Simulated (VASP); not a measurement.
TiO2: single point with PBE+D3(BJ)

The system is TiO2.

```
Ti O
1.0
     1.48620   -2.57418    0.00000
     1.48620   -0.85806   -4.86926
    10.15572    4.14729   -3.24617
Ti O
4 8
Direct
  0.84166 0.36663 0.95005
  0.46666 0.86663 0.20005
  0.92499 0.69997 0.45005
  0.38333 0.53330 0.70005
  0.88393 0.13199 0.10015
  0.34226 0.96532 0.35015
  0.80060 0.79866 0.60015
  0.25893 0.63199 0.85015
  0.59105 0.76794 0.04995
  0.04939 0.60128 0.29995
  0.50772 0.43461 0.54995
  0.96605 0.26794 0.79995
```

This cell differs from its parent crystal: the part above a cut slid along it.

| Item | Value |
| --- | --- |
| Program | VASP 6.6.1 |
| Task | single point |
| Functional | PBE |
| Dispersion | D3(BJ) |
| Potentials or basis | VASP PAW PBE potentials, release 64 (Ti_sv, O) |
| Cutoff | 600 eV |
| k mesh | 9 × 6 × 3 |
| Occupations | gaussian, width 0.05 eV |
| Spin | no spin polarisation |

* Pressure: 4.4 GPa
* Largest force: 10.771 eV/Å
* Band gap on the k mesh: 0.65 eV (least direct gap 0.67 eV)
* Dispersion energy per atom: -0.203 eV

Forces on the atoms (eV/Å):
```
Ti  -7.999 -4.618 -5.540
Ti  -2.121 -1.225  4.945
Ti  -0.350 -0.202 -0.130
Ti  -0.605 -0.350  0.260
O    6.693  3.864  1.162
O    0.402  0.232 -0.272
O    0.254  0.147 -0.108
O    1.315  0.760  1.237
O    1.890  1.091 -1.124
O    0.034  0.020 -0.462
O    0.196  0.113  0.076
O    0.292  0.169 -0.043
```

Stress tensor (GPa, compression positive):
```
 8.08 -0.34  8.27
-0.34  8.48  4.77
 8.27  4.77 -3.39
```

Levels at points of the mesh, in eV from the valence-band top:
| k point | band 46 | band 47 | band 48 | band 49 | band 50 | band 51 |
| --- | --- | --- | --- | --- | --- | --- |
| (0.00, 0.00, 0.00) | -1.26 | -0.90 | -0.07 | 0.70 | 0.97 | 1.04 |
| (0.00, 0.50, 0.00) | -1.71 | -1.20 | 0.00 | 0.67 | 1.01 | 1.02 |

It took 24 min on 1 thread of Oxide Virtual Turin-like Processor, on a shared host, peak memory 0.71 GiB.

Caveat: the cell differs from its parent crystal (the part above a cut slid along it); the stress differs along the axes, from -3 to 8 GPa; forces of over 1 eV/Å act on the atoms, so gaps and moduli don't describe the material at rest. A k mesh can miss the band edges.
